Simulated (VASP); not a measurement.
# ZrSiO3 (Pm-3m) in VASP: single point with r2SCAN

Aim: the single point of ZrSiO3 with r2SCAN.

Everything below comes from runs of VASP 6.6.1. Logs are shortened: lines on timing, memory, paths and dates and some standing lists are left out, and cuts for length are marked.

**1. The cell of the first run**

Symmetry: Pm-3m, No. 221, cubic system. The conventional cell has a = 3.804 Å, b = 3.804 Å, c = 3.804 Å, α = 90.00°, β = 90.00°, γ = 90.00°. Zr (site symmetry m-3m) has 6 O at 1.90 Å within 2.5 Å. Within 3.5 Å of Si (site symmetry m-3m) lie 12 O at 2.69 Å and 8 Zr at 3.29 Å. O (site symmetry 4/mmm) has 2 Zr at 1.90 Å within 2.5 Å.

**2. Single point, r2SCAN**

POSCAR reads:

```
ZrSiO3
1.0
    3.8043360000      0.0000000000      0.0000000000
    0.0000000000      3.8043360000      0.0000000000
    0.0000000000      0.0000000000      3.8043360000
Zr Si O
1 1 3
Direct
    0.0000000000      0.0000000000      0.0000000000
    0.5000000000      0.5000000000      0.5000000000
    0.5000000000      0.0000000000      0.0000000000
    0.0000000000      0.5000000000      0.0000000000
    0.0000000000      0.0000000000      0.5000000000
```

INCAR.step1 reads:

```
SYSTEM = ZrSiO3
  ALGO = Normal
  EDIFF = 1E-5
  ENCUT = 660
  GGA = PE
  GGA_COMPAT = .False.
  ISMEAR = -1
  LASPH = .True.
  LCHARG = .False.
  LREAL = .False.
  LWAVE = .True.
  NBANDS = 25
  NELM = 120
  PREC = Accurate
  SIGMA = 0.1
```

INCAR.step2 reads:

```
SYSTEM = ZrSiO3
  ALGO = Normal
  EDIFF = 1E-6
  ENCUT = 660
  GGA_COMPAT = .False.
  ISIF = 2
  ISMEAR = -1
  ISTART = 1
  LASPH = .True.
  LCHARG = .False.
  LMIXTAU = .True.
  LREAL = .False.
  LWAVE = .False.
  METAGGA = R2SCAN
  NBANDS = 25
  NELM = 120
  PREC = Accurate
  SIGMA = 0.1
```

KPOINTS reads:

```
k-points
0
Gamma
  5 5 5
  0 0 0
```

Potentials or basis: VASP PAW PBE potentials, release 64 (Zr_sv, Si, O).

On the command line:

```console
> cat potpaw_PBE.64/Zr_sv/POTCAR potpaw_PBE.64/Si/POTCAR potpaw_PBE.64/O/POTCAR > POTCAR
> cp INCAR.step1 INCAR
> mpirun -np 1 vasp_std > vasp.out
> cp INCAR.step2 INCAR
> mpirun -np 1 vasp_std > vasp.out
```

OUTCAR:

```text
SYSTEM = ZrSiO3
   EDIFF = 1E-6
   ENCUT = 660
   ISIF = 2
   ISMEAR = -1
   ISTART = 1
   LASPH = .True.
   LREAL = .False.
   METAGGA = R2SCAN
   NELM = 120
   PREC = Accurate

 ion  position               nearest neighbor table
   1  0.000  0.000  0.000-   3 1.90   4 1.90   5 1.90   5 1.90   4 1.90   3 1.90   2 3.29   2 3.29
                             2 3.29   2 3.29   2 3.29   2 3.29   2 3.29   2 3.29
   2  0.500  0.500  0.500-   1 3.29   1 3.29   1 3.29   1 3.29   1 3.29   1 3.29   1 3.29   1 3.29

   3  0.500  0.000  0.000-   1 1.90   1 1.90
   4  0.000  0.500  0.000-   1 1.90   1 1.90
   5  0.000  0.000  0.500-   1 1.90   1 1.90

  LATTYP: Found a simple cubic cell.
 ALAT       =     3.8043360000

  Lattice vectors:

 A1 = (   3.8043360000,   0.0000000000,   0.0000000000)
 A2 = (   0.0000000000,   3.8043360000,   0.0000000000)
 A3 = (   0.0000000000,   0.0000000000,   3.8043360000)

Analysis of symmetry for initial positions (statically):
=====================================================================
 Subroutine PRICEL returns:
 Original cell was already a primitive cell.

 Routine SETGRP: Setting up the symmetry group for a
 simple cubic supercell.

 Subroutine GETGRP returns: Found 48 space group operations
 (whereof 48 operations were pure point group operations)
 out of a pool of 48 trial point group operations.

The static configuration has the point symmetry O_h .

Analysis of symmetry for dynamics (positions and initial velocities):
=====================================================================
 Subroutine PRICEL returns:
 Original cell was already a primitive cell.

 Routine SETGRP: Setting up the symmetry group for a
 simple cubic supercell.

 Subroutine GETGRP returns: Found 48 space group operations
 (whereof 48 operations were pure point group operations)
 out of a pool of 48 trial point group operations.

The dynamic configuration has the point symmetry O_h .

 Subroutine INISYM returns: Found 48 space group operations
 (whereof 48 operations are pure point group operations),
 and found     1 'primitive' translations

----------------------------------------------------------------------------------------

                                     Primitive cell

  volume of cell :      55.0600

  direct lattice vectors                    reciprocal lattice vectors
     3.804336000  0.000000000  0.000000000     0.262857960  0.000000000  0.000000000
     0.000000000  3.804336000  0.000000000     0.000000000  0.262857960  0.000000000
     0.000000000  0.000000000  3.804336000     0.000000000  0.000000000  0.262857960

  length of vectors
     3.804336000  3.804336000  3.804336000     0.262857960  0.262857960  0.262857960

  position of ions in fractional coordinates (direct lattice)
     0.000000000  0.000000000  0.000000000
     0.500000000  0.500000000  0.500000000
     0.500000000  0.000000000  0.000000000
     0.000000000  0.500000000  0.000000000
     0.000000000  0.000000000  0.500000000

  ion indices of the primitive-cell ions
   primitive index   ion index
                 1           1
                 2           2
                 3           3
                 4           4
                 5           5

----------------------------------------------------------------------------------------

 KPOINTS: k-points

Automatic generation of k-mesh.
 Grid dimensions read from file:
 generate k-points for:    5    5    5

 Generating k-lattice:

  Cartesian coordinates                     Fractional coordinates (reciprocal lattice)
     0.052571592  0.000000000  0.000000000     0.200000000  0.000000000  0.000000000
     0.000000000  0.052571592  0.000000000     0.000000000  0.200000000  0.000000000
     0.000000000  0.000000000  0.052571592     0.000000000  0.000000000  0.200000000

  Length of vectors
     0.052571592  0.052571592  0.052571592

  Shift w.r.t. Gamma in fractional coordinates (k-lattice)
     0.000000000  0.000000000  0.000000000

 Subroutine IBZKPT returns following result:
 ===========================================

 Found     10 irreducible k-points:

 Following reciprocal coordinates:
            Coordinates               Weight
  0.000000  0.000000  0.000000      1.000000
  0.200000  0.000000  0.000000      6.000000
  0.400000  0.000000  0.000000      6.000000
  0.200000  0.200000  0.000000     12.000000
  0.400000  0.200000  0.000000     24.000000
  0.400000  0.400000  0.000000     12.000000
  0.200000  0.200000  0.200000      8.000000
  0.400000  0.200000  0.200000     24.000000
  0.400000  0.400000  0.200000     24.000000
  0.400000  0.400000  0.400000      8.000000
   k-points           NKPTS =     10   k-points in BZ     NKDIM =     10   number of bands    NBANDS=     25
   number of dos      NEDOS =    301   number of ions     NIONS =      5
   total plane-waves  NPLWV =  32768
   dimension x,y,z NGX =    32 NGY =   32 NGZ =   32
   dimension x,y,z NGXF=    64 NGYF=   64 NGZF=   64
   ions per type =               1   1   3
   NGX,Y,Z   is equivalent  to a cutoff of  13.98, 13.98, 13.98 a.u.
   NGXF,Y,Z  is equivalent  to a cutoff of  27.97, 27.97, 27.97 a.u.
 SYSTEM =  ZrSiO3
   PREC   = accura    normal or accurate (medium, high low for compatibility)
   ISTART =      1    job   : 0-new  1-cont  2-samecut
   ICHARG =      0    charge: 1-file 2-atom 10-const
   ISPIN  =      1    spin polarized calculation?
   LNONCOLLINEAR =      F non collinear calculations
   LSORBIT =      F    spin-orbit coupling
   LASPH  =      T    aspherical Exc in radial PAW
   ENCUT  =  660.0 eV  48.51 Ry    6.96 a.u.   7.97  7.97  7.97*2*pi/ulx,y,z
   NELM   =    120;   NELMIN=  2; NELMDL=  0     # of ELM steps
   EDIFF  = 0.1E-05   stopping-criterion for ELM
   LREAL  =      F    real-space projection
   EDIFFG = 0.1E-04   stopping-criterion for IOM
   NSW    =      0    number of steps for IOM
   IBRION =     -1    ionic relax: 0-MD 1-quasi-New 2-CG
   NFREE  =      0    steps in history (QN), initial steepest desc. (CG)
   ISIF   =      2    stress and relaxation
   ISYM   =      2    0-nonsym 1-usesym 2-fastsym
   POTIM  = 0.5000    time-step for ionic-motion
   TEBEG  =    0.0;   TEEND  =   0.0 temperature during run
   PSTRESS=    0.0 pullay stress
   NELECT =      34.0000    total number of electrons
   NUPDOWN=      -1.0000    fix difference up-down
   EMIN   =  10.00;   EMAX   =-10.00  energy-range for DOS
   EFERMI =   0.00;   METHOD = LEGACY
   ISMEAR =    -1;   SIGMA  =   0.10  broadening in eV -4-tet -1-fermi 0-gaus
   EFERMI_NEDOS =   21; number of points for ismear=-14 and -15
   IALGO  =     38    algorithm
   IMIX   =      4    mixing-type and parameters
     AMIX     =   0.40;   BMIX     =  1.00
     AMIX_MAG =   1.60;   BMIX_MAG =  1.00
  volume/ion in A,a.u.               =      11.01        74.31
  Fermi-wavevector in a.u.,A,eV,Ry     =   1.394084  2.634437 26.442517  1.943470
  Thomas-Fermi vector in A             =   2.517667
   LORBIT       =      0    0 simple, 1 ext, 2 COOP (PROOUT), +10 PAW based schemes
   METAGGA = R2SCAN    functional components
   LHFCALC =     F    Hartree Fock is set to
   AEXX    =    0.0000 exact exchange contribution
   IVDW    =     0    specifies the selected vdW correction
   LEPSILON=     F    determine dielectric tensor
   LRPA    =     F    only Hartree local field effects (RPA)
 non-spin polarized calculation
  energy-cutoff  :      660.00
  volume of cell :       55.06
 maximum number of plane-waves:      2146
 NGX is ok and might be reduce to    32
   NGX = 15   NGY = 15   NGZ = 15

 number of electron      34.0000021 magnetization

 Free energy of the ion-electron system (eV)
  ---------------------------------------------------
  ext. energy  EPLUGINS =         0.00000000
  ---------------------------------------------------
  free energy    TOTEN  =       -56.84751758 eV

  energy without entropy =      -56.84751224  energy(sigma->0) =      -56.84751491

 E-fermi :   7.7154     XC(G=0): -12.1744

 val. band max:        6.4292013821   @ k =   0.0000   0.0000   0.0000
 cond. band min:       8.8210651125   @ k =   0.4000   0.0000   0.0000
 fundamental gap:      2.3918637304
 Fermi energy:         7.7153617099

 k-point     1 :       0.0000    0.0000    0.0000
  band No.  band energies     occupation
      1     -40.7083      2.00000
      2     -18.6766      2.00000
      3     -18.6766      2.00000
      4     -18.6766      2.00000
      5     -12.3257      2.00000
      6     -11.9147      2.00000
[... 17 lines left out ...]
     24      15.0438      0.00000
     25      15.0438      0.00000

 k-point     2 :       0.2000    0.0000    0.0000
  band No.  band energies     occupation
      1     -40.7018      2.00000
      2     -19.0744      2.00000
      3     -18.6675      2.00000
      4     -18.6675      2.00000
      5     -12.1705      2.00000
      6     -11.9013      2.00000
[... 17 lines left out ...]
     24      15.7777      0.00000
     25      16.4519      0.00000

 k-point     3 :       0.4000    0.0000    0.0000
  band No.  band energies     occupation
      1     -40.6913      2.00000
      2     -19.5978      2.00000
      3     -18.6527      2.00000
      4     -18.6527      2.00000
      5     -12.0844      2.00000
      6     -11.8795      2.00000
[... 17 lines left out ...]
     24      17.1042      0.00000
     25      17.7051      0.00000

 k-point     4 :       0.2000    0.2000    0.0000
  band No.  band energies     occupation
      1     -40.6953      2.00000
      2     -19.0699      2.00000
      3     -19.0571      2.00000
      4     -18.6585      2.00000
      5     -12.0225      2.00000
      6     -11.1473      2.00000
[... 17 lines left out ...]
     24      16.6644      0.00000
     25      17.4884      0.00000

 k-point     5 :       0.4000    0.2000    0.0000
  band No.  band energies     occupation
      1     -40.6848      2.00000
      2     -19.5850      2.00000
      3     -19.0457      2.00000
      4     -18.6439      2.00000
      5     -11.9683      2.00000
      6     -11.0373      2.00000
[... 17 lines left out ...]
     24      17.8424      0.00000
     25      18.6549      0.00000

 k-point     6 :       0.4000    0.4000    0.0000
  band No.  band energies     occupation
      1     -40.6743      2.00000
      2     -19.5660      2.00000
      3     -19.5623      2.00000
      4     -18.6296      2.00000
      5     -11.9289      2.00000
      6      -9.4306      2.00000
[... 17 lines left out ...]
     24      18.5737      0.00000
     25      18.9705      0.00000

 k-point     7 :       0.2000    0.2000    0.2000
  band No.  band energies     occupation
      1     -40.6889      2.00000
      2     -19.0646      2.00000
      3     -19.0469      2.00000
      4     -19.0469      2.00000
      5     -11.2104      2.00000
      6     -10.9884      2.00000
[... 17 lines left out ...]
     24      17.8179      0.00000
     25      17.8179      0.00000

 k-point     8 :       0.4000    0.2000    0.2000
  band No.  band energies     occupation
      1     -40.6784      2.00000
      2     -19.5727      2.00000
      3     -19.0406      2.00000
      4     -19.0303      2.00000
      5     -11.0836      2.00000
      6     -10.9663      2.00000
[... 17 lines left out ...]
     24      18.5829      0.00000
     25      19.6202      0.00000

 k-point     9 :       0.4000    0.4000    0.2000
  band No.  band energies     occupation
      1     -40.6679      2.00000
      2     -19.5542      2.00000
      3     -19.5508      2.00000
      4     -19.0189      2.00000
      5     -10.9942      2.00000
      6      -9.4113      2.00000
[... 17 lines left out ...]
     24      18.4598      0.00000
     25      19.6127      0.00000

 k-point    10 :       0.4000    0.4000    0.4000
  band No.  band energies     occupation
      1     -40.6575      2.00000
      2     -19.5366      2.00000
      3     -19.5320      2.00000
      4     -19.5320      2.00000
      5      -9.3856      2.00000
      6      -9.3679      2.00000
[... 17 lines left out ...]
     24      18.0565      0.00000
     25      18.0565      0.00000

------------------------ aborting loop because EDIFF is reached ----------------------------------------

  FORCE on cell =-STRESS in cart. coord.  units (eV):
  Direction    XX          YY          ZZ          XY          YZ          ZX
  --------------------------------------------------------------------------------------
  -------------------------------------------------------------------------------------
  Total       21.3793788     21.3793788     21.3793788     -0.0000000     -0.0000000      0.0000000
  in kB      622.1126949    622.1126949    622.1126949     -0.0000000     -0.0000000      0.0000000
  external PRESSURE =     622.1126949 kB  Pullay stress =       0.0000000 kB

 VOLUME and BASIS-vectors are now :
 -----------------------------------------------------------------------------
  energy-cutoff  :      660.00
  volume of cell :       55.06
      direct lattice vectors                 reciprocal lattice vectors
     3.804336000  0.000000000  0.000000000     0.262857960  0.000000000  0.000000000
     0.000000000  3.804336000  0.000000000     0.000000000  0.262857960  0.000000000
     0.000000000  0.000000000  3.804336000     0.000000000  0.000000000  0.262857960

 POSITION                                       TOTAL-FORCE (eV/Angst)
 -----------------------------------------------------------------------------------
      0.00000      0.00000      0.00000         0.000000      0.000000      0.000000
      1.90217      1.90217      1.90217         0.000000      0.000000      0.000000
      1.90217      0.00000      0.00000         0.000000      0.000000      0.000000
      0.00000      1.90217      0.00000         0.000000      0.000000      0.000000
      0.00000      0.00000      1.90217         0.000000      0.000000      0.000000
 -----------------------------------------------------------------------------------
    total drift:                                0.000000      0.000000     -0.000000

  FREE ENERGIE OF THE ION-ELECTRON SYSTEM (eV)
  ---------------------------------------------------
  free  energy   TOTEN  =       -56.8475175756 eV

  energy  without entropy=      -56.8475122412  energy(sigma->0) =      -56.84751491
```

Wall time 63 s (1 thread of Intel Xeon 8481C, shared host); peak memory 0.19 GiB.

Results:

| Property | Result |
| --- | --- |
| Free energy | -56.8475 eV |
| Pressure | 62.2 GPa |
| Band gap on the k mesh | 2.39 eV (least direct gap 2.43 eV) |

Caveat: the cell stands under pressure; the PAW data sets were made with another functional, which shifts forces and pressure a little; an odd mesh through Γ misses points on the zone boundary, where band edges can lie.
